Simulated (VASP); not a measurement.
# Al32P (a cell with a defect) in VASP: single point with PBE

Aim: the single point of Al32P (a cell with a defect) with PBE.

Everything below comes from runs of VASP 6.6.1. Logs are shortened: lines on timing, memory, paths and dates and some standing lists are left out, and cuts for length are marked.

## 1. The cell of the first run

The cell holds a defect, 33 atoms: a = 8.100 Å, b = 8.100 Å, c = 8.100 Å, α = 90.00°, β = 90.00°, γ = 90.00°.

## 2. Single point, PBE

INCAR reads:

```
SYSTEM = Al32P
  PREC = Accurate
  ENCUT = 520
  EDIFF = 1E-7
  ISMEAR = -1
  SIGMA = 0.1
  LREAL = Auto
  LASPH = .TRUE.
  NELM = 100
  ALGO = Normal
  ISIF = 2
  LWAVE = .FALSE.
  LCHARG = .FALSE.
  GGA = PE
  NBANDS = 72
```

KPOINTS reads:

```
Automatic mesh
0
G
  2 2 2
  0 0 0
```

POSCAR reads:

```
Al32P
1.0
    8.1000000000      0.0000000000      0.0000000000
    0.0000000000      8.1000000000      0.0000000000
    0.0000000000      0.0000000000      8.1000000000
Al P
32 1
Direct
    0.5003102356      0.0091667082     -0.0091105931
    0.7510231692      0.2489144771     -0.0009712519
    0.7591488175      0.0091591712      0.2497070191
   -0.0010955404      0.0010331049     -0.0009702109
    0.2496786705      0.2407158513     -0.0091865172
    0.5011091310      0.4988502761     -0.0009618672
    0.7591575412      0.7503145730     -0.0091118475
    0.2488403816      0.0010150337      0.2489291458
    0.5011120741      0.2489509149      0.2489273126
    0.7510066475      0.4988485182      0.2489281491
    0.5011024436      0.0010052413      0.5011930743
    0.7592857139      0.2406621505      0.5003351789
    0.7510148745      0.0010258391      0.7511411408
   -0.0092934323      0.4996830898     -0.0091851067
    0.2488423847      0.7511169026     -0.0009602533
   -0.0092689301      0.2407415933      0.2497138706
    0.2146013286      0.4645994424      0.2145121805
    0.5352227342      0.7852214950      0.2147573381
   -0.0093570498      0.0093045196      0.5003344919
    0.2488594157      0.2489784788      0.5011818398
    0.5356315011      0.4644371406      0.5355310935
    0.7509953199      0.7511112434      0.5011928589
    0.2496837618      0.0092936138      0.7593959647
    0.5002986850      0.2406916516      0.7593683224
    0.7592734866      0.4996874445      0.7593861268
   -0.0010572360      0.7511200520      0.2489284897
   -0.0010311617      0.4988685274      0.5011819809
    0.2144096192      0.7856599688      0.5355602015
   -0.0010749639      0.2489361454      0.7511278981
    0.2488593079      0.4988686178      0.7510714375
    0.5011031508      0.7511123062      0.7510879754
   -0.0093283970      0.7503021693      0.7593778594
    0.3747846152      0.6248365381      0.3754863975
```

Potentials or basis: VASP PAW PBE potentials, release 64 (Al, P).

Run with:

```sh
$ cat potpaw_PBE.64/Al/POTCAR potpaw_PBE.64/P/POTCAR > POTCAR
$ mpirun -np 1 vasp_std > vasp.out
```

OUTCAR:

```text
SYSTEM = Al32P
   PREC = Accurate
   ENCUT = 520
   EDIFF = 1E-7
   ISMEAR = -1
   LREAL = Auto
   LASPH = .TRUE.
   NELM = 100
   ISIF = 2
   GGA = PE

 ion  position               nearest neighbor table
   1  0.500  0.009  0.991-  18 2.58  24 2.65  23 2.76   5 2.76  13 2.81   2 2.81   9 2.85  31 2.85
                             8 2.92  15 2.92   3 2.96   7 2.97
   2  0.751  0.249  0.999-  24 2.81  16 2.81  25 2.81   3 2.81  14 2.81   1 2.81   4 2.84  13 2.84
                            29 2.84   9 2.86  10 2.86   6 2.86
   3  0.759  0.009  0.250-  18 2.58  16 2.65  19 2.76  12 2.76   4 2.81   2 2.81   9 2.85  26 2.85
                            11 2.92  22 2.92   1 2.96   7 2.96
   4  0.999  0.001  0.999-  32 2.81  16 2.81  23 2.81   3 2.81   5 2.81   7 2.81   2 2.84  13 2.84
                            29 2.84  26 2.86   8 2.86  15 2.86
   5  0.250  0.241  0.991-  17 2.58  23 2.65  24 2.76   1 2.76  29 2.81   4 2.81   8 2.85  30 2.85
                             9 2.92   6 2.92  16 2.97  14 2.97
   6  0.501  0.499  0.999-  25 2.85  24 2.85  10 2.86   9 2.86   2 2.86  31 2.87  30 2.87  15 2.89
                            17 2.92  18 2.92   7 2.92   5 2.92
   7  0.759  0.750  0.991-  18 2.58  32 2.65  25 2.76  14 2.76  13 2.81   4 2.81  26 2.85  31 2.85
                            10 2.92   6 2.92   3 2.96   1 2.97
   8  0.249  0.001  0.249-   5 2.85  16 2.85  15 2.86  26 2.86   4 2.86   9 2.87  20 2.87  11 2.89
                            28 2.92  18 2.92   1 2.92  19 2.92
   9  0.501  0.249  0.249-   1 2.85   3 2.85   6 2.86  10 2.86   2 2.86   8 2.87  11 2.87  20 2.89
[... 32 lines left out ...]
                            31 2.92  22 2.92  24 2.97  12 2.97
  26  0.999  0.751  0.249-   7 2.85   3 2.85  15 2.86   8 2.86   4 2.86  10 2.87  22 2.87  27 2.89
                            28 2.92  17 2.92  14 2.92  19 2.92
  27  0.999  0.499  0.501-  12 2.85  25 2.85  30 2.86  20 2.86  29 2.86  10 2.87  22 2.87  26 2.89
                            28 2.92  17 2.92  16 2.92  32 2.92
  28  0.214  0.786  0.536-  33 2.25  19 2.58  23 2.58  32 2.58   8 2.92  11 2.92  26 2.92  31 2.92
                            27 2.92  30 2.92
  29  0.999  0.249  0.751-  23 2.81  25 2.81  19 2.81  14 2.81  12 2.81   5 2.81   2 2.84   4 2.84
                            13 2.84  30 2.86  27 2.86  20 2.86
  30  0.249  0.499  0.751-   5 2.85  14 2.85  20 2.86  27 2.86  29 2.86   6 2.87  15 2.87  31 2.89
                            28 2.92  21 2.92  24 2.92  32 2.92
  31  0.501  0.751  0.751-   7 2.85   1 2.85  22 2.86  11 2.86  13 2.86   6 2.87  15 2.87  30 2.89
                            28 2.92  21 2.92  25 2.92  23 2.92
  32  0.991  0.750  0.759-  28 2.58   7 2.65  25 2.76  14 2.76  13 2.81   4 2.81  15 2.85  22 2.85
                            30 2.92  27 2.92  23 2.97  19 2.97
  33  0.375  0.625  0.375-  28 2.25  21 2.25  17 2.25  18 2.25

  LATTYP: Found a simple cubic cell.
 ALAT       =     8.1000000000

  Lattice vectors:

 A1 = (   8.1000000000,   0.0000000000,   0.0000000000)
 A2 = (   0.0000000000,   8.1000000000,   0.0000000000)
 A3 = (   0.0000000000,   0.0000000000,   8.1000000000)

Analysis of symmetry for initial positions (statically):
=====================================================================
 Subroutine PRICEL returns:
 Original cell was already a primitive cell.

 Routine SETGRP: Setting up the symmetry group for a
 simple cubic supercell.

 Subroutine GETGRP returns: Found  1 space group operations
 (whereof  1 operations were pure point group operations)
 out of a pool of 48 trial point group operations.

The static configuration has the point symmetry C_1 .

Analysis of symmetry for dynamics (positions and initial velocities):
=====================================================================
 Subroutine PRICEL returns:
 Original cell was already a primitive cell.

 Routine SETGRP: Setting up the symmetry group for a
 simple cubic supercell.

 Subroutine GETGRP returns: Found  1 space group operations
 (whereof  1 operations were pure point group operations)
 out of a pool of 48 trial point group operations.

The dynamic configuration has the point symmetry C_1 .

 Subroutine INISYM returns: Found  1 space group operations
 (whereof  1 operations are pure point group operations),
 and found     1 'primitive' translations

----------------------------------------------------------------------------------------

                                     Primitive cell

  volume of cell :     531.4410

  direct lattice vectors                    reciprocal lattice vectors
     8.100000000  0.000000000  0.000000000     0.123456790  0.000000000  0.000000000
     0.000000000  8.100000000  0.000000000     0.000000000  0.123456790  0.000000000
     0.000000000  0.000000000  8.100000000     0.000000000  0.000000000  0.123456790

  length of vectors
     8.100000000  8.100000000  8.100000000     0.123456790  0.123456790  0.123456790

  position of ions in fractional coordinates (direct lattice)
     0.500310236  0.009166708  0.990889407
     0.751023169  0.248914477  0.999028748
     0.759148817  0.009159171  0.249707019
     0.998904460  0.001033105  0.999029789
     0.249678671  0.240715851  0.990813483
     0.501109131  0.498850276  0.999038133
[... 25 lines left out ...]
     0.990671603  0.750302169  0.759377859
     0.374784615  0.624836538  0.375486397

  ion indices of the primitive-cell ions
   primitive index   ion index
                 1           1
                 2           2
                 3           3
                 4           4
                 5           5
                 6           6
[... 25 lines left out ...]
                32          32
                33          33

----------------------------------------------------------------------------------------

 KPOINTS: Automatic mesh

Automatic generation of k-mesh.
 Grid dimensions read from file:
 generate k-points for:    2    2    2

 Generating k-lattice:

  Cartesian coordinates                     Fractional coordinates (reciprocal lattice)
     0.061728395  0.000000000  0.000000000     0.500000000  0.000000000  0.000000000
     0.000000000  0.061728395  0.000000000     0.000000000  0.500000000  0.000000000
     0.000000000  0.000000000  0.061728395     0.000000000  0.000000000  0.500000000

  Length of vectors
     0.061728395  0.061728395  0.061728395

  Shift w.r.t. Gamma in fractional coordinates (k-lattice)
     0.000000000  0.000000000  0.000000000

 Subroutine IBZKPT returns following result:
 ===========================================

 Found      8 irreducible k-points:

 Following reciprocal coordinates:
            Coordinates               Weight
  0.000000  0.000000  0.000000      1.000000
  0.500000  0.000000  0.000000      1.000000
  0.000000  0.500000  0.000000      1.000000
  0.000000  0.000000  0.500000      1.000000
  0.500000  0.500000  0.000000      1.000000
  0.000000  0.500000  0.500000      1.000000
  0.500000  0.000000  0.500000      1.000000
  0.500000  0.500000  0.500000      1.000000
   k-points           NKPTS =      8   k-points in BZ     NKDIM =      8   number of bands    NBANDS=     72
   number of dos      NEDOS =    301   number of ions     NIONS =     33
   total plane-waves  NPLWV = 216000
   dimension x,y,z NGX =    60 NGY =   60 NGZ =   60
   dimension x,y,z NGXF=   120 NGYF=  120 NGZF=  120
   ions per type =              32   1
   NGX,Y,Z   is equivalent  to a cutoff of  12.31, 12.31, 12.31 a.u.
   NGXF,Y,Z  is equivalent  to a cutoff of  24.63, 24.63, 24.63 a.u.
 SYSTEM =  Al32P
   PREC   = accura    normal or accurate (medium, high low for compatibility)
   ISTART =      0    job   : 0-new  1-cont  2-samecut
   ICHARG =      2    charge: 1-file 2-atom 10-const
   ISPIN  =      1    spin polarized calculation?
   LNONCOLLINEAR =      F non collinear calculations
   LSORBIT =      F    spin-orbit coupling
   LASPH  =      T    aspherical Exc in radial PAW
   ENCUT  =  520.0 eV  38.22 Ry    6.18 a.u.  15.06 15.06 15.06*2*pi/ulx,y,z
   NELM   =    100;   NELMIN=  2; NELMDL= -5     # of ELM steps
   EDIFF  = 0.1E-06   stopping-criterion for ELM
   LREAL  =      T    real-space projection
   EDIFFG = 0.1E-05   stopping-criterion for IOM
   NSW    =      0    number of steps for IOM
   IBRION =     -1    ionic relax: 0-MD 1-quasi-New 2-CG
   NFREE  =      0    steps in history (QN), initial steepest desc. (CG)
   ISIF   =      2    stress and relaxation
   ISYM   =      2    0-nonsym 1-usesym 2-fastsym
   POTIM  = 0.5000    time-step for ionic-motion
   TEBEG  =    0.0;   TEEND  =   0.0 temperature during run
   PSTRESS=    0.0 pullay stress
   NELECT =     101.0000    total number of electrons
   NUPDOWN=      -1.0000    fix difference up-down
   EMIN   =  10.00;   EMAX   =-10.00  energy-range for DOS
   EFERMI =   0.00;   METHOD = LEGACY
   ISMEAR =    -1;   SIGMA  =   0.10  broadening in eV -4-tet -1-fermi 0-gaus
   EFERMI_NEDOS =   21; number of points for ismear=-14 and -15
   IALGO  =     38    algorithm
   IMIX   =      4    mixing-type and parameters
     AMIX     =   0.40;   BMIX     =  1.00
     AMIX_MAG =   1.60;   BMIX_MAG =  1.00
  volume/ion in A,a.u.               =      16.10       108.68
  Fermi-wavevector in a.u.,A,eV,Ry     =   0.941233  1.778672 12.053656  0.885919
  Thomas-Fermi vector in A             =   2.068723
   LORBIT       =      0    0 simple, 1 ext, 2 COOP (PROOUT), +10 PAW based schemes
   GGA     = PE    functional components
   LHFCALC =     F    Hartree Fock is set to
   AEXX    =    0.0000 exact exchange contribution
   IVDW    =     0    specifies the selected vdW correction
   LEPSILON=     F    determine dielectric tensor
   LRPA    =     F    only Hartree local field effects (RPA)
 non-spin polarized calculation
  energy-cutoff  :      520.00
  volume of cell :      531.44
 maximum number of plane-waves:     14400
   NGX = 31   NGY = 31   NGZ = 31

 number of electron     100.9999997 magnetization

 Free energy of the ion-electron system (eV)
  ---------------------------------------------------
  ext. energy  EPLUGINS =         0.00000000
  ---------------------------------------------------
  free energy    TOTEN  =      -124.05864993 eV

  energy without entropy =     -123.77164977  energy(sigma->0) =     -123.91514985

 E-fermi :   7.9836     XC(G=0): -10.2898

 val. band max:        7.9109391512   @ k =   0.0000   0.0000   0.5000
 cond. band min:       8.0952204860   @ k =   0.0000   0.0000   0.0000
 fundamental gap:      0.1842813348
 Fermi energy:         7.9835535440

 k-point     1 :       0.0000    0.0000    0.0000
  band No.  band energies     occupation
      1      -4.3014      2.00000
      2      -2.5877      2.00000
      3      -0.8765      2.00000
      4      -0.8762      2.00000
      5      -0.8757      2.00000
      6      -0.8004      2.00000
[... 509 lines left out ...]
     61      11.0716      0.00000
     62      11.0721      0.00000
 [bands above 62 left out]

------------------------ aborting loop because EDIFF is reached ----------------------------------------

  FORCE on cell =-STRESS in cart. coord.  units (eV):
  Direction    XX          YY          ZZ          XY          YZ          ZX
  --------------------------------------------------------------------------------------
  -------------------------------------------------------------------------------------
  Total       13.5345083     13.5337654     13.5313004     -0.0321822      0.0147653      0.0112728
  in kB       40.8035557     40.8013157     40.7938843     -0.0970222      0.0445142      0.0339849
  external PRESSURE =      40.7995853 kB  Pullay stress =       0.0000000 kB

 VOLUME and BASIS-vectors are now :
 -----------------------------------------------------------------------------
  energy-cutoff  :      520.00
  volume of cell :      531.44
      direct lattice vectors                 reciprocal lattice vectors
     8.100000000  0.000000000  0.000000000     0.123456790  0.000000000  0.000000000
     0.000000000  8.100000000  0.000000000     0.000000000  0.123456790  0.000000000
     0.000000000  0.000000000  8.100000000     0.000000000  0.000000000  0.123456790

 POSITION                                       TOTAL-FORCE (eV/Angst)
 -----------------------------------------------------------------------------------
      4.05251      0.07425      8.02620        -0.000504      0.000832     -0.000463
      6.08329      2.01621      8.09213         0.003503     -0.003399     -0.003601
      6.14911      0.07419      2.02263         0.000868      0.000829      0.000482
      8.09113      0.00837      8.09214        -0.003345      0.003451     -0.003614
      2.02240      1.94980      8.02559        -0.000264     -0.000734     -0.001147
      4.05898      4.04069      8.09221         0.004460     -0.004090     -0.004275
[... 25 lines left out ...]
      8.02444      6.07745      6.15096        -0.001138     -0.000337      0.000979
      3.03576      5.06118      3.04144        -0.002880     -0.002493      0.006505
 -----------------------------------------------------------------------------------
    total drift:                               -0.000928     -0.001664      0.007261

  FREE ENERGIE OF THE ION-ELECTRON SYSTEM (eV)
  ---------------------------------------------------
  free  energy   TOTEN  =      -124.0586499334 eV

  energy  without entropy=     -123.7716497710  energy(sigma->0) =     -123.91514985
```

Wall time 3.2 min (1 thread of Intel Xeon 6975P-C (Granite Rapids), shared host); peak memory 0.56 GiB.

What came out:

```yaml
Free_energy: -124.0586 eV
Pressure: 4.1 GPa
Largest_force: 0.011 eV/Å
Band_gap_on_the_k_mesh: zero (an odd number of electrons rules out a gap without spin polarisation)
```

Forces on the atoms (eV/Å):
```
Al  -0.001  0.001  0.000
Al   0.004 -0.003 -0.004
Al   0.001  0.001  0.000
Al  -0.003  0.003 -0.004
Al   0.000 -0.001 -0.001
Al   0.004 -0.004 -0.004
Al   0.001  0.000  0.000
Al  -0.004  0.004 -0.004
Al   0.004 -0.004 -0.004
Al   0.004 -0.004 -0.004
Al   0.004  0.004  0.004
Al   0.002 -0.001  0.000
Al   0.004  0.003  0.003
Al  -0.001  0.000 -0.001
Al  -0.004  0.004 -0.004
Al  -0.001 -0.001  0.000
Al   0.007  0.007  0.005
Al  -0.004 -0.004  0.004
Al  -0.001  0.001  0.000
Al  -0.004 -0.004  0.004
Al  -0.006  0.006 -0.007
Al   0.004  0.004  0.004
Al   0.000  0.002  0.001
Al   0.000 -0.001  0.001
Al   0.001  0.000  0.001
Al  -0.004  0.004 -0.004
Al  -0.004 -0.004  0.004
Al   0.006 -0.007 -0.006
Al  -0.003 -0.003  0.003
Al  -0.004 -0.004  0.003
Al   0.004  0.004  0.004
Al  -0.001  0.000  0.001
P   -0.003 -0.002  0.007
```

Levels at points of the mesh, in eV from the Fermi level:
```tsv
k point	band 48	band 49	band 50	band 51	band 52	band 53
(0.00, 0.00, 0.00)	-0.40	0.11	0.11	0.11	0.60	0.60
(0.50, 0.00, 0.00)	-0.37	-0.31	-0.25	-0.25	-0.07	0.47
(0.00, 0.50, 0.00)	-0.37	-0.31	-0.25	-0.25	-0.07	0.47
(0.00, 0.00, 0.50)	-0.37	-0.31	-0.25	-0.25	-0.07	0.47
(0.50, 0.50, 0.00)	-0.42	0.14	0.14	0.71	0.78	0.78
(0.00, 0.50, 0.50)	-0.42	0.14	0.14	0.71	0.78	0.78
(0.50, 0.00, 0.50)	-0.42	0.14	0.14	0.71	0.78	0.78
(0.50, 0.50, 0.50)	-0.61	-0.57	-0.57	-0.57	-0.54	-0.54
```

Caveat: the k points lie up to 0.39 Å⁻¹ apart, too coarse for converged energies and pressures of a metal.

The gap in the log of VASP goes by the Fermi energy; the results here count the filled bands.